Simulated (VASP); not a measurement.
Set up this calculation in VASP 6.6.1, as the native input.

- Task: single point
- Functional: PBE
- Potentials or basis: VASP PAW PBE potentials, release 64 (Si, Ru_pv)
- Cutoff: 500 eV
- k mesh: 4 × 4 × 4
- Occupations: gaussian, width 0.1 eV
- Spin: no spin polarisation
- Dipole correction: no
- Further INCAR settings: ALGO = Normal; EDIFF = 1e-06; NBANDS = 28

The structure of Si6Ru lies in POSCAR:

```
Si6Ru
1.0
    0.0000000000      5.1336910856      2.7550251359
    3.6584871239      0.0000000000      2.7550251359
    3.6584871239      5.1336910856      0.0000000000
Si Ru
6 1
Direct
    0.2307626259      0.1199247008      0.5134814233
    0.1199247008      0.2307626259      0.1358312500
    0.8641687500      0.4865185767      0.8800752992
    0.4865185767      0.8641687500      0.7692373741
    0.3831823807      0.7069841861      0.2930158139
    0.7069841861      0.3831823807      0.6168176193
    0.8710034798      0.8710034798      0.1289965202
```

The cell was generated, and may not be a known phase.

The input as run:

INCAR

```
PREC = Accurate ; ENCUT = 500
EDIFF = 1E-6 ; ISMEAR = 0
SIGMA = 0.1 ; LREAL = False
LASPH = True ; NELM = 120
ALGO = Normal ; ISIF = 2
LWAVE = False ; LCHARG = False
GGA = PE ; NBANDS = 28
GGA_COMPAT = False
```

KPOINTS

```
regular mesh
0
Gamma
  4 4 4
```

Potentials or basis: VASP PAW PBE potentials, release 64 (Si, Ru_pv).

Launch:

```sh
$ cat potpaw_PBE.64/Si/POTCAR potpaw_PBE.64/Ru_pv/POTCAR > POTCAR
$ mpirun -np 1 vasp_std > vasp.out
```

It gave:

```json
{
 "Pressure": "-0.1 GPa",
 "Largest force": "0.016 eV/Å",
 "Band gap on the k mesh": "zero (bands 19 and 20 overlap by 1.67 eV)"
}
```

Caveat: the k points lie up to 0.39 Å⁻¹ apart, too coarse for converged energies and pressures of a metal.

Wall time 72 s on 1 thread of Intel Xeon 8481C, with other jobs on the host, peak memory 0.26 GiB.
